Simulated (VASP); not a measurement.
# TaNbSi (P1) in VASP: single point with PBE

Aim: the single point of TaNbSi with PBE.

Everything below comes from runs of VASP 6.6.1. Logs are shortened: lines on timing, memory, paths and dates and some standing lists are left out, and cuts for length are marked.

### 1 The cell of the first run

The typed cell holds 9 atoms: a = 6.644 Å, b = 6.644 Å, c = 3.679 Å, α = 90.00°, β = 90.00°, γ = 120.00°.

### 2 Single point, PBE

INCAR

```
PREC = Accurate
ENCUT = 520
EDIFF = 1E-6
ISMEAR = 0
SIGMA = 0.1
LREAL = False
LASPH = True
NELM = 100
ALGO = Normal
ISIF = 2
LWAVE = False
LCHARG = False
GGA = PE
NBANDS = 52
```

KPOINTS

```
regular mesh
0
Gamma
  3 3 4
```

POSCAR

```
TaNbSi
1.0
    6.6435154100      0.0000002400      0.0000000000
   -3.3217570000      5.7534535200      0.0000000000
    0.0000000000      0.0000000000      3.6789910000
Nb Ta Si
3 3 3
Direct
    0.5966302474      0.0065508232      0.4865986353
    0.4170234967      0.4101835344      0.5041289854
   -0.0034529480      0.5843598091      0.4968239933
    0.2400805482     -0.0034090929     -0.0000312586
    0.7553506654      0.7551933467     -0.0053465746
    0.0036217985      0.2506503258      0.0090918950
    0.3326121556      0.6630909430     -0.0030693198
    0.6603979169      0.3170757937     -0.0071690852
   -0.0206528820      0.0005275101      0.5274905538
```

Potentials or basis: VASP PAW PBE potentials, release 64 (Nb_sv, Ta_pv, Si).

Command:

```bash
$ cat potpaw_PBE.64/Nb_sv/POTCAR potpaw_PBE.64/Ta_pv/POTCAR potpaw_PBE.64/Si/POTCAR > POTCAR
$ mpirun -np 1 vasp_std > vasp.out
```

OUTCAR:

```text
PREC = Accurate
   ENCUT = 520
   EDIFF = 1E-6
   ISMEAR = 0
   LREAL = False
   LASPH = True
   NELM = 100
   ISIF = 2
   GGA = PE

 ion  position               nearest neighbor table
   1  0.597  0.007  0.487-   9 2.57   8 2.62   8 2.65   7 2.74   7 2.79   6 2.94   4 2.94   5 2.99
                             4 3.00   5 3.03   6 3.04
   2  0.417  0.410  0.504-   8 2.69   7 2.71   8 2.75   7 2.75   9 2.82   5 2.90   5 2.94   4 3.00
                             6 3.01   4 3.02   6 3.03
   3  0.997  0.584  0.497-   7 2.73   7 2.73   8 2.74   8 2.76   9 2.83   6 2.87   6 2.93   4 3.00
                             5 3.00   5 3.01   4 3.02
   4  0.240  0.997  1.000-   9 2.46   8 2.53   7 2.58   9 2.61   5 2.79   6 2.82   1 2.94   1 3.00
                             3 3.00   2 3.00   3 3.02   2 3.02
   5  0.755  0.755  0.995-   9 2.32   9 2.51   7 2.56   8 2.65   4 2.79   6 2.85   2 2.90   2 2.94
                             1 2.99   3 3.00   3 3.01   1 3.03
   6  0.004  0.251  0.009-   9 2.38   9 2.48   7 2.51   8 2.53   4 2.82   5 2.85   3 2.87   3 2.93
                             1 2.94   2 3.01   2 3.03   1 3.04
   7  0.333  0.663  0.997-   6 2.51   5 2.56   4 2.58   2 2.71   3 2.73   3 2.73   1 2.74   2 2.75
                             1 2.79
   8  0.660  0.317  0.993-   4 2.53   6 2.53   1 2.62   1 2.65   5 2.65   2 2.69   3 2.74   2 2.75
                             3 2.76
   9  0.979  0.001  0.527-   5 2.32   6 2.38   4 2.46   6 2.48   5 2.51   1 2.57   4 2.61   2 2.82
                             3 2.83

  LATTYP: Found a hexagonal cell.
 ALAT       =     6.6435154100
 C/A-ratio  =     0.5537717267

  Lattice vectors:

 A1 = (   6.6435154100,   0.0000002400,   0.0000000000)
 A2 = (  -3.3217570000,   5.7534535200,   0.0000000000)
 A3 = (   0.0000000000,   0.0000000000,   3.6789910000)

Analysis of symmetry for initial positions (statically):
=====================================================================
 Subroutine PRICEL returns:
 Original cell was already a primitive cell.

 Routine SETGRP: Setting up the symmetry group for a
 hexagonal supercell.

 Subroutine GETGRP returns: Found  1 space group operations
 (whereof  1 operations were pure point group operations)
 out of a pool of 24 trial point group operations.

The static configuration has the point symmetry C_1 .

Analysis of symmetry for dynamics (positions and initial velocities):
=====================================================================
 Subroutine PRICEL returns:
 Original cell was already a primitive cell.

 Routine SETGRP: Setting up the symmetry group for a
 hexagonal supercell.

 Subroutine GETGRP returns: Found  1 space group operations
 (whereof  1 operations were pure point group operations)
 out of a pool of 24 trial point group operations.

The dynamic configuration has the point symmetry C_1 .

 Subroutine INISYM returns: Found  1 space group operations
 (whereof  1 operations are pure point group operations),
 and found     1 'primitive' translations

----------------------------------------------------------------------------------------

                                     Primitive cell

  volume of cell :     140.6227

  direct lattice vectors                    reciprocal lattice vectors
     6.643515410  0.000000240  0.000000000     0.150522715  0.086904306  0.000000000
    -3.321757000  5.753453520  0.000000000    -0.000000006  0.173808648  0.000000000
     0.000000000  0.000000000  3.678991000     0.000000000  0.000000000  0.271813658

  length of vectors
     6.643515410  6.643515408  3.678991000     0.173808648  0.173808648  0.271813658

  position of ions in fractional coordinates (direct lattice)
     0.596630247  0.006550823  0.486598635
     0.417023497  0.410183534  0.504128985
     0.996547052  0.584359809  0.496823993
     0.240080548  0.996590907  0.999968741
     0.755350665  0.755193347  0.994653425
     0.003621798  0.250650326  0.009091895
     0.332612156  0.663090943  0.996930680
     0.660397917  0.317075794  0.992830915
     0.979347118  0.000527510  0.527490554

  ion indices of the primitive-cell ions
   primitive index   ion index
                 1           1
                 2           2
                 3           3
                 4           4
                 5           5
                 6           6
                 7           7
                 8           8
                 9           9

----------------------------------------------------------------------------------------

 KPOINTS: regular mesh

Automatic generation of k-mesh.
 Grid dimensions read from file:
 generate k-points for:    3    3    4

 Generating k-lattice:

  Cartesian coordinates                     Fractional coordinates (reciprocal lattice)
     0.050174238  0.028968102  0.000000000     0.333333333  0.000000000  0.000000000
    -0.000000002  0.057936216  0.000000000     0.000000000  0.333333333  0.000000000
     0.000000000  0.000000000  0.067953414     0.000000000  0.000000000  0.250000000

  Length of vectors
     0.057936216  0.057936216  0.067953414

  Shift w.r.t. Gamma in fractional coordinates (k-lattice)
     0.000000000  0.000000000  0.000000000

 Subroutine IBZKPT returns following result:
 ===========================================

 Found     19 irreducible k-points:

 Following reciprocal coordinates:
            Coordinates               Weight
  0.000000  0.000000  0.000000      1.000000
  0.333333  0.000000  0.000000      2.000000
 -0.000000  0.333333  0.000000      2.000000
 -0.333333  0.333333  0.000000      2.000000
  0.333333  0.333333  0.000000      2.000000
  0.000000  0.000000  0.250000      2.000000
[... 11 lines left out ...]
 -0.333333  0.333333  0.500000      2.000000
  0.333333  0.333333  0.500000      2.000000
   k-points           NKPTS =     19   k-points in BZ     NKDIM =     19   number of bands    NBANDS=     52
   number of dos      NEDOS =    301   number of ions     NIONS =      9
   total plane-waves  NPLWV =  70000
   dimension x,y,z NGX =    50 NGY =   50 NGZ =   28
   dimension x,y,z NGXF=   100 NGYF=  100 NGZF=   56
   ions per type =               3   3   3
   NGX,Y,Z   is equivalent  to a cutoff of  12.51, 12.51, 12.65 a.u.
   NGXF,Y,Z  is equivalent  to a cutoff of  25.02, 25.02, 25.31 a.u.
 SYSTEM =  unknown system
   PREC   = accura    normal or accurate (medium, high low for compatibility)
   ISTART =      0    job   : 0-new  1-cont  2-samecut
   ICHARG =      2    charge: 1-file 2-atom 10-const
   ISPIN  =      1    spin polarized calculation?
   LNONCOLLINEAR =      F non collinear calculations
   LSORBIT =      F    spin-orbit coupling
   LASPH  =      T    aspherical Exc in radial PAW
   ENCUT  =  520.0 eV  38.22 Ry    6.18 a.u.  12.35 12.35  6.84*2*pi/ulx,y,z
   NELM   =    100;   NELMIN=  2; NELMDL= -5     # of ELM steps
   EDIFF  = 0.1E-05   stopping-criterion for ELM
   LREAL  =      F    real-space projection
   EDIFFG = 0.1E-04   stopping-criterion for IOM
   NSW    =      0    number of steps for IOM
   IBRION =     -1    ionic relax: 0-MD 1-quasi-New 2-CG
   NFREE  =      0    steps in history (QN), initial steepest desc. (CG)
   ISIF   =      2    stress and relaxation
   ISYM   =      2    0-nonsym 1-usesym 2-fastsym
   POTIM  = 0.5000    time-step for ionic-motion
   TEBEG  =    0.0;   TEEND  =   0.0 temperature during run
   PSTRESS=    0.0 pullay stress
   NELECT =      84.0000    total number of electrons
   NUPDOWN=      -1.0000    fix difference up-down
   EMIN   =  10.00;   EMAX   =-10.00  energy-range for DOS
   EFERMI =   0.00;   METHOD = LEGACY
   ISMEAR =     0;   SIGMA  =   0.10  broadening in eV -4-tet -1-fermi 0-gaus
   EFERMI_NEDOS =   21; number of points for ismear=-14 and -15
   IALGO  =     38    algorithm
   IMIX   =      4    mixing-type and parameters
     AMIX     =   0.40;   BMIX     =  1.00
     AMIX_MAG =   1.60;   BMIX_MAG =  1.00
  volume/ion in A,a.u.               =      15.62       105.44
  Fermi-wavevector in a.u.,A,eV,Ry     =   1.378741  2.605444 25.863695  1.900928
  Thomas-Fermi vector in A             =   2.503775
   LORBIT       =      0    0 simple, 1 ext, 2 COOP (PROOUT), +10 PAW based schemes
   GGA     = PE    functional components
   LHFCALC =     F    Hartree Fock is set to
   AEXX    =    0.0000 exact exchange contribution
   IVDW    =     0    specifies the selected vdW correction
   LEPSILON=     F    determine dielectric tensor
   LRPA    =     F    only Hartree local field effects (RPA)
 non-spin polarized calculation
 Gauss-broadening in eV      SIGMA  =   0.10
  energy-cutoff  :      520.00
  volume of cell :      140.62
 maximum number of plane-waves:      3818
 NGX is ok and might be reduce to    50
   NGX = 25   NGY = 25   NGZ = 13

 number of electron      84.0000001 magnetization

 Free energy of the ion-electron system (eV)
  ---------------------------------------------------
  ext. energy  EPLUGINS =         0.00000000
  ---------------------------------------------------
  free energy    TOTEN  =       -85.26413827 eV

  energy without entropy =      -85.22022959  energy(sigma->0) =      -85.24218393

 E-fermi :   9.9295     XC(G=0): -12.4957

 val. band max:        9.9280262424   @ k =   0.3333   0.0000   0.5000
 cond. band min:       9.9372087460   @ k =  -0.0000   0.3333   0.2500
 fundamental gap:      0.0091825036
 Fermi energy:         9.9295257765

 k-point     1 :       0.0000    0.0000    0.0000
  band No.  band energies     occupation
      1     -44.9959      2.00000
      2     -44.9783      2.00000
      3     -44.9230      2.00000
      4     -24.5017      2.00000
      5     -24.2208      2.00000
      6     -24.2184      2.00000
[... 44 lines left out ...]
     51      12.3674      0.00000
     52      12.8364      0.00000
[... 988 lines left out ...]
     51      12.3117      0.00000
     52      12.4577      0.00000

------------------------ aborting loop because EDIFF is reached ----------------------------------------

  FORCE on cell =-STRESS in cart. coord.  units (eV):
  Direction    XX          YY          ZZ          XY          YZ          ZX
  --------------------------------------------------------------------------------------
  -------------------------------------------------------------------------------------
  Total       17.9780359     19.4711901      6.1963262      0.6550117     -0.9018279     -0.0169880
  in kB      204.8318721    221.8440521     70.5975400      7.4628441    -10.2749320     -0.1935520
  external PRESSURE =     165.7578214 kB  Pullay stress =       0.0000000 kB

 VOLUME and BASIS-vectors are now :
 -----------------------------------------------------------------------------
  energy-cutoff  :      520.00
  volume of cell :      140.62
      direct lattice vectors                 reciprocal lattice vectors
     6.643515410  0.000000240  0.000000000     0.150522715  0.086904306  0.000000000
    -3.321757000  5.753453520  0.000000000    -0.000000006  0.173808648  0.000000000
     0.000000000  0.000000000  3.678991000     0.000000000  0.000000000  0.271813658

 POSITION                                       TOTAL-FORCE (eV/Angst)
 -----------------------------------------------------------------------------------
      3.94196      0.03769      1.79019        -1.222240     -0.472355      0.425496
      1.40797      2.35997      1.85469         0.220271      0.077943     -0.250508
      4.67947      3.36209      1.82781         0.268349     -0.079302      0.109992
     -1.71545      5.73384      3.67888         0.713130     -0.282010      0.627838
      2.50961      4.34497      3.65932        -0.770232     -2.930781      1.578889
     -0.80854      1.44211      0.03345        -0.678225      1.539260      0.438632
      0.00709      3.81506      3.66770        -0.067197      0.657230     -0.008535
      3.33412      1.82428      3.65262        -0.244836      1.123914      0.063927
      6.50456      0.00304      1.94063         1.780979      0.366102     -2.985731
 -----------------------------------------------------------------------------------
    total drift:                               -0.000108      0.000095     -0.000033

  FREE ENERGIE OF THE ION-ELECTRON SYSTEM (eV)
  ---------------------------------------------------
  free  energy   TOTEN  =       -85.2641382743 eV

  energy  without entropy=      -85.2202295928  energy(sigma->0) =      -85.24218393
```

Wall time 2.8 min (1 thread of Intel Xeon Platinum 8375C at 2.90GHz (Ice Lake), shared host); peak memory 0.32 GiB.

What came out:

| Quantity | Value |
| --- | --- |
| Free energy | -85.2641 eV |
| Pressure | 16.6 GPa |
| Largest force | 3.496 eV/Å |
| Band gap on the k mesh | zero (bands 42 and 43 overlap by 0.41 eV) |

Forces in eV/Å, atoms in the order of the input:
```
Nb  -1.222 -0.472  0.425
Nb   0.220  0.078 -0.251
Nb   0.268 -0.079  0.110
Ta   0.713 -0.282  0.628
Ta  -0.770 -2.931  1.579
Ta  -0.678  1.539  0.439
Si  -0.067  0.657 -0.009
Si  -0.245  1.124  0.064
Si   1.781  0.366 -2.986
```

Stress tensor (GPa, compression positive):
```
20.48  0.75 -0.02
 0.75 22.18 -1.03
-0.02 -1.03  7.06
```

Levels at points of the mesh, in eV from the Fermi level:
```csv
k point,band 39,band 40,band 41,band 42,band 43,band 44,band 45,band 46
"(0.00, 0.00, 0.00)",-1.49,-1.44,-0.55,-0.49,0.08,0.85,0.96,1.00
"(0.00, 0.00, 0.50)",-1.14,-1.08,-0.76,-0.18,0.02,0.06,1.44,1.68
```

Caveat: the k points lie up to 0.43 Å⁻¹ apart; spin-orbit coupling is left out, which moves the levels of the heavy elements; forces of over 1 eV/Å act on the atoms, so gaps and moduli don't describe the material at rest.
